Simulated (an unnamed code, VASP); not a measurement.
**SnO: VASP beside the unnamed code**

File INCAR:

```
SYSTEM = SnO
PREC = Accurate
ENCUT = 600
EDIFF = 1E-6
ISMEAR = 0
SIGMA = 0.05
LREAL = .False.
LASPH = .True.
NELM = 120
ALGO = Normal
ISIF = 2
LWAVE = .False.
LCHARG = .True.
GGA = PS
IVDW = 12
LELF = .True.
LVHAR = .True.
NBANDS = 28
GGA_COMPAT = .False.
```

File KPOINTS:

```
Automatic mesh
0
Gamma
  8 6 6
  0 0 0
```

POSCAR

```
SnO
1.0
    3.3550050000      0.0000000000      0.0000000000
    0.0000000000      5.6741040000      0.0000000000
    0.0000000000      0.0000000000      4.2219700000
Sn O
2 2
Direct
    0.0000000000      0.2319090000      0.5131440000
    0.5000000000      0.7680910000      0.0131440000
   -0.1264570600      0.8164780063      0.8079138763
    0.5000000000      0.1087500000      0.2368570000
```

Input for the unnamed code:

```yaml
crystal:
  lattice:
    - [3.355005, 0.0, 0.0]
    - [0.0, 5.674104, 0.0]
    - [0.0, 0.0, 4.22197]
  atoms:
    - { symbol: Sn, position: [0.0, 0.231909, 0.513144] }
    - { symbol: Sn, position: [0.5, 0.768091, 0.013144] }
    - { symbol: O, position: [-0.12645706, 0.8164780063, 0.8079138763] }
    - { symbol: O, position: [0.5, 0.10875, 0.236857] }
basis:
  ecutwfc: 420
kpoints:
  mp_grid: { grid: [8, 6, 6] }
hamiltonian:
  xc: pbesol
  dispersion: d3bj
scf:
  occupations: { method: gaussian, width: 0.05 }
output:
  forces: true
  stress: true
  eigenvalues: true
  write_density: true
  write_potential: true
  elf: true
  volumetric_format: npy
```

Alike in both runs: task single point; functional PBEsol; dispersion D3(BJ); k mesh 8 × 6 × 6; occupations gaussian, width 0.05 eV; no spin polarisation.

|  | VASP | unnamed code |
| --- | --- | --- |
| version | VASP 6.6.1 | unnamed code |
| potentials or method | VASP PAW PBE potentials, release 64 (Sn_d, O) | scalar-relativistic, plane waves, PAW |
| plane-wave cutoff (eV) | 600 | 420 |
| valence electrons in the cell | 40 | 40 |

|  | VASP | unnamed code | unnamed code less VASP |
| --- | --- | --- | --- |
| gap on the k mesh at the Fermi level (eV) | 0.86 | 0.84 | -0.014 |
| least direct gap on the mesh (eV) | 1.03 | 1.02 | -0.012 |
| pressure (GPa) | 20.1 | 23.0 | +2.82 |
| traceless stress, the component that is largest in VASP (GPa) | -30.51 | -34.37 | -3.856 |
| rms of the force components (eV/Å) | 9.446 | 10.560 | +1.1134 |

VASP's potentials were made for PBE, not for PBEsol. Atom by atom the forces differ by 1.117 eV/Å (rms over components).

Time and hardware:

- unnamed code: 60 s of wall time on 1 thread of an Intel Xeon at 2.5 GHz (Skylake/Cascade Lake), started by `dft run input.yaml --threads 1 --pin off --max-ram 2560MiB --backend cpu --events-out ev --progress --plain --runs-dir out`.

Each run was timed once on a shared host, so it is rough. A run may also have computed things that aren't shown. The unnamed code was a development build. These times show the scale of the cost.
